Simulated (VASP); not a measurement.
# ZnPtC6N6 (Fm-3m) in VASP: single point with PBE

Aim: the single point of ZnPtC6N6 with PBE.

All numbers are computed with VASP 6.6.1; they aren't measurements. Logs are shortened: lines on timing, memory, paths and dates and some standing lists are left out, and cuts for length are marked.

### 1 The cell of the first run

It takes space group Fm-3m (No. 225, cubic). The conventional cell has a = 10.510 Å, b = 10.510 Å, c = 10.510 Å, α = 90.00°, β = 90.00°, γ = 90.00°. Within 2.8 Å of Zn (site symmetry m-3m) lie 6 N at 2.10 Å. Pt (site symmetry m-3m) has 6 C at 2.00 Å within 2.7 Å. C (site symmetry 4mm) has 1 N at 1.16 Å within 1.6 Å. Within 1.6 Å of N (site symmetry 4mm) lie 1 C at 1.16 Å.

### 2 Single point, PBE

INCAR

```
SYSTEM = ZnPtC6N6
  ALGO = Normal
  EDIFF = 1E-6
  ENCUT = 520
  GGA = PE
  ISIF = 2
  ISMEAR = -1
  LASPH = .TRUE.
  LCHARG = .FALSE.
  LREAL = .FALSE.
  LWAVE = .FALSE.
  NBANDS = 51
  NELM = 80
  PREC = Accurate
  SIGMA = 0.05
```

KPOINTS

```
k-points
0
G
  6 6 6
  0 0 0
```

POSCAR

```
ZnPtC6N6
1.0
    0.0000000000      5.2552000000      5.2552000000
    5.2552000000      0.0000000000      5.2552000000
    5.2552000000      5.2552000000      0.0000000000
Zn Pt C N
1 1 6 6
Direct
    0.5000000000      0.5000000000      0.5000000000
    0.0000000000      0.0000000000      0.0000000000
    0.1902969163      0.1902969163      0.8097030837
    0.8097030837      0.8097030837      0.1902969163
    0.8097030837      0.1902969163      0.1902969163
    0.1902969163      0.8097030837      0.8097030837
    0.1902969163      0.8097030837      0.1902969163
    0.8097030837      0.1902969163      0.8097030837
    0.3002509526      0.3002509526      0.6997490474
    0.6997490474      0.6997490474      0.3002509526
    0.6997490474      0.3002509526      0.3002509526
    0.3002509526      0.6997490474      0.6997490474
    0.3002509526      0.6997490474      0.3002509526
    0.6997490474      0.3002509526      0.6997490474
```

Potentials or basis: VASP PAW PBE potentials, release 64 (Zn, Pt, C, N).

Launch:

```
cat potpaw_PBE.64/Zn/POTCAR potpaw_PBE.64/Pt/POTCAR potpaw_PBE.64/C/POTCAR potpaw_PBE.64/N/POTCAR > POTCAR
mpirun -np 1 vasp_std > vasp.out
```

OUTCAR:

```text
SYSTEM = ZnPtC6N6
   EDIFF = 1E-6
   ENCUT = 520
   GGA = PE
   ISIF = 2
   ISMEAR = -1
   LASPH = .TRUE.
   LREAL = .FALSE.
   NELM = 80
   PREC = Accurate

 ion  position               nearest neighbor table
   1  0.500  0.500  0.500-   9 2.10  10 2.10  11 2.10  12 2.10  13 2.10  14 2.10
   2  0.000  0.000  0.000-   3 2.00   4 2.00   5 2.00   6 2.00   7 2.00   8 2.00
   3  0.190  0.190  0.810-   9 1.16   2 2.00
   4  0.810  0.810  0.190-  10 1.16   2 2.00
   5  0.810  0.190  0.190-  11 1.16   2 2.00
   6  0.190  0.810  0.810-  12 1.16   2 2.00
   7  0.190  0.810  0.190-  13 1.16   2 2.00
   8  0.810  0.190  0.810-  14 1.16   2 2.00
   9  0.300  0.300  0.700-   3 1.16   1 2.10
  10  0.700  0.700  0.300-   4 1.16   1 2.10
  11  0.700  0.300  0.300-   5 1.16   1 2.10
  12  0.300  0.700  0.700-   6 1.16   1 2.10
  13  0.300  0.700  0.300-   7 1.16   1 2.10
  14  0.700  0.300  0.700-   8 1.16   1 2.10

  LATTYP: Found a face centered cubic cell.
 ALAT       =    10.5104000000

  Lattice vectors:

 A1 = (   0.0000000000,   5.2552000000,   5.2552000000)
 A2 = (   5.2552000000,   0.0000000000,   5.2552000000)
 A3 = (   5.2552000000,   5.2552000000,   0.0000000000)

Analysis of symmetry for initial positions (statically):
=====================================================================
 Subroutine PRICEL returns:
 Original cell was already a primitive cell.

 Routine SETGRP: Setting up the symmetry group for a
 face centered cubic supercell.

 Subroutine GETGRP returns: Found 48 space group operations
 (whereof 48 operations were pure point group operations)
 out of a pool of 48 trial point group operations.

The static configuration has the point symmetry O_h .

Analysis of symmetry for dynamics (positions and initial velocities):
=====================================================================
 Subroutine PRICEL returns:
 Original cell was already a primitive cell.

 Routine SETGRP: Setting up the symmetry group for a
 face centered cubic supercell.

 Subroutine GETGRP returns: Found 48 space group operations
 (whereof 48 operations were pure point group operations)
 out of a pool of 48 trial point group operations.

The dynamic configuration has the point symmetry O_h .

 Subroutine INISYM returns: Found 48 space group operations
 (whereof 48 operations are pure point group operations),
 and found     1 'primitive' translations

[... 120 lines left out ...]
   NELECT =      76.0000    total number of electrons
   NUPDOWN=      -1.0000    fix difference up-down
   EMIN   =  10.00;   EMAX   =-10.00  energy-range for DOS
   EFERMI =   0.00;   METHOD = LEGACY
   ISMEAR =    -1;   SIGMA  =   0.05  broadening in eV -4-tet -1-fermi 0-gaus
   EFERMI_NEDOS =   21; number of points for ismear=-14 and -15
   IALGO  =     38    algorithm
   IMIX   =      4    mixing-type and parameters
     AMIX     =   0.40;   BMIX     =  1.00
     AMIX_MAG =   1.60;   BMIX_MAG =  1.00
  volume/ion in A,a.u.               =      20.73       139.92
  Fermi-wavevector in a.u.,A,eV,Ry     =   1.047322  1.979151 14.923997  1.096883
  Thomas-Fermi vector in A             =   2.182197
   LORBIT       =      0    0 simple, 1 ext, 2 COOP (PROOUT), +10 PAW based schemes
   GGA     = PE    functional components
   LHFCALC =     F    Hartree Fock is set to
   AEXX    =    0.0000 exact exchange contribution
   IVDW    =     0    specifies the selected vdW correction
   LEPSILON=     F    determine dielectric tensor
   LRPA    =     F    only Hartree local field effects (RPA)
 non-spin polarized calculation
  energy-cutoff  :      520.00
  volume of cell :      290.27
 maximum number of plane-waves:      7848
   NGX = 27   NGY = 27   NGZ = 27

 number of electron      75.9999997 magnetization

 Free energy of the ion-electron system (eV)
  ---------------------------------------------------
  ext. energy  EPLUGINS =         0.00000000
  ---------------------------------------------------
  free energy    TOTEN  =      -108.13237101 eV

  energy without entropy =     -108.13237101  energy(sigma->0) =     -108.13237101

 E-fermi :  -2.0667     XC(G=0):  -6.8098

 val. band max:       -3.2698396241   @ k =   0.5000   0.0000   0.0000
 cond. band min:       1.7140861366   @ k =   0.5000   0.5000   0.0000
 fundamental gap:      4.9839257607
 Fermi energy:        -2.0667397957

 k-point     1 :       0.0000    0.0000    0.0000
  band No.  band energies     occupation
      1     -19.1771      2.00000
      2     -18.9476      2.00000
      3     -18.9476      2.00000
      4     -18.9476      2.00000
      5     -18.8891      2.00000
      6     -18.8891      2.00000
[... 837 lines left out ...]
     49       3.9148      0.00000
     50       4.2028      0.00000
 [bands above 50 left out]

------------------------ aborting loop because EDIFF is reached ----------------------------------------

  FORCE on cell =-STRESS in cart. coord.  units (eV):
  Direction    XX          YY          ZZ          XY          YZ          ZX
  --------------------------------------------------------------------------------------
  -------------------------------------------------------------------------------------
  Total        5.1002211      5.1002211      5.1002211      0.0000000      0.0000000      0.0000000
  in kB       28.1515196     28.1515196     28.1515196      0.0000000      0.0000000      0.0000000
  external PRESSURE =      28.1515196 kB  Pullay stress =       0.0000000 kB

 VOLUME and BASIS-vectors are now :
 -----------------------------------------------------------------------------
  energy-cutoff  :      520.00
  volume of cell :      290.27
      direct lattice vectors                 reciprocal lattice vectors
     0.000000000  5.255200000  5.255200000    -0.095143858  0.095143858  0.095143858
     5.255200000  0.000000000  5.255200000     0.095143858 -0.095143858  0.095143858
     5.255200000  5.255200000  0.000000000     0.095143858  0.095143858 -0.095143858

 POSITION                                       TOTAL-FORCE (eV/Angst)
 -----------------------------------------------------------------------------------
      5.25520      5.25520      5.25520        -0.000000     -0.000000      0.000000
      0.00000      0.00000      0.00000        -0.000000     -0.000000      0.000000
      5.25520      5.25520      2.00010        -0.000000     -0.000000     -0.494497
      5.25520      5.25520      8.51030        -0.000000     -0.000000      0.494497
      2.00010      5.25520      5.25520        -0.494497     -0.000000      0.000000
      8.51030      5.25520      5.25520         0.494497     -0.000000      0.000000
      5.25520      2.00010      5.25520        -0.000000     -0.494497      0.000000
      5.25520      8.51030      5.25520        -0.000000      0.494497      0.000000
      5.25520      5.25520      3.15576        -0.000000     -0.000000      0.442076
      5.25520      5.25520      7.35464        -0.000000     -0.000000     -0.442076
      3.15576      5.25520      5.25520         0.442076     -0.000000      0.000000
      7.35464      5.25520      5.25520        -0.442076     -0.000000      0.000000
      5.25520      3.15576      5.25520        -0.000000      0.442076      0.000000
      5.25520      7.35464      5.25520        -0.000000     -0.442076      0.000000
 -----------------------------------------------------------------------------------
    total drift:                                0.000000      0.000000      0.000000

  FREE ENERGIE OF THE ION-ELECTRON SYSTEM (eV)
  ---------------------------------------------------
  free  energy   TOTEN  =      -108.1323710106 eV

  energy  without entropy=     -108.1323710105  energy(sigma->0) =     -108.13237101
```

Run time: 2.9 min. Hardware: 1 thread of Intel Xeon 6975P-C (Granite Rapids), shared host; peak memory 0.56 GiB.

Results:

```
Free energy            : -108.1324 eV
Pressure               : 2.8 GPa
Largest force          : 0.494 eV/Å
Band gap on the k mesh : 4.98 eV (least direct gap 5.14 eV)
```

Forces in eV/Å, atoms in the order of the input:
```
Zn   0.000  0.000  0.000
Pt   0.000  0.000  0.000
C    0.000  0.000 -0.494
C    0.000  0.000  0.494
C   -0.494  0.000  0.000
C    0.494  0.000  0.000
C    0.000 -0.494  0.000
C    0.000  0.494  0.000
N    0.000  0.000  0.442
N    0.000  0.000 -0.442
N    0.442  0.000  0.000
N   -0.442  0.000  0.000
N    0.000  0.442  0.000
N    0.000 -0.442  0.000
```

Levels at points of the mesh, in eV from the valence-band top:
```
           k point  band 35  band 36  band 37  band 38  band 39  band 40  band 41  band 42
(0.00, 0.00, 0.00)    -1.03    -1.03    -0.43    -0.43     5.29     5.29     6.13     6.13
(0.50, 0.00, 0.00)    -0.86    -0.86     0.00     0.00     5.15     5.15     5.84     6.18
(0.50, 0.50, 0.00)    -0.62    -0.62    -0.43    -0.30     4.98     5.33     6.00     6.36
```

Caveat: spin-orbit coupling is left out, which moves the levels of the heavy elements. A k mesh can miss the band edges.
